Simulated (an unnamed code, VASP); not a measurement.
## Two plane-wave programs on Mn3Si

```
Mn Si
1.0
     0.00000    2.78238    2.78238
     2.78238    0.00000    2.78238
     2.78238    2.78238    0.00000
Mn Si
3 1
Direct
  0.75000 0.75000 0.75000
  0.25000 0.25000 0.25000
  0.50000 0.50000 0.50000
  0.00000 0.00000 0.00000
```

Alike in both runs: functional PBEsol; k mesh 14 × 14 × 14; occupations gaussian, width 0.1 eV; collinear spin.

The unnamed code relaxed the structure, and its values are those at the end. VASP's run is a single point on that final structure, the one shown.

|  | VASP | unnamed code |
| --- | --- | --- |
| version | VASP 6.6.1 | unnamed code |
| potentials or method | VASP PAW PBE potentials, release 64 (Mn_pv, Si), cutoff 520 eV | scalar-relativistic, plane waves, PAW |
| valence electrons in the cell | 43 | 49 |

|  | VASP | unnamed code | unnamed code less VASP |
| --- | --- | --- | --- |
| gap on the k mesh at the Fermi level (eV) | none | none | - |
| pressure (GPa) | 0.2 | -0.1 | -0.30 |
| net moment per atom (μB) | 0.27 | 0.27 | +0.001 |
| size of the moment on the site where the two differ most (μB) | 2.24 | 2.15 | -0.093 |

VASP's potentials were made for PBE, not for PBEsol. Site moments also hang on the region over which each program counts them. A gap of «none» marks a metal or a gap that the smearing closes. VASP's potentials hold 43 valence electrons a cell and the unnamed code's 49, so a difference there can come from the potentials and not from the codes.

Cost of the runs:

|  | unnamed code | VASP |
| --- | --- | --- |
| wall time | 52 s | not given |
| run on | 1 thread | 1 core |
| processor | Intel Xeon Platinum 8259CL (Skylake/Cascade Lake) | Intel Xeon 8259CL |
| launch command | `dft run input.yaml --threads 1 --pin off --max-ram 2560MiB --backend cpu --events-out ev --progress --plain --runs-dir out` | `mpirun -np 1 vasp_std > vasp.out` |

Each run was timed once on a shared host, so it is rough. The unnamed code's time covers its whole relaxation, of 2 steps. The unnamed code was a development build.
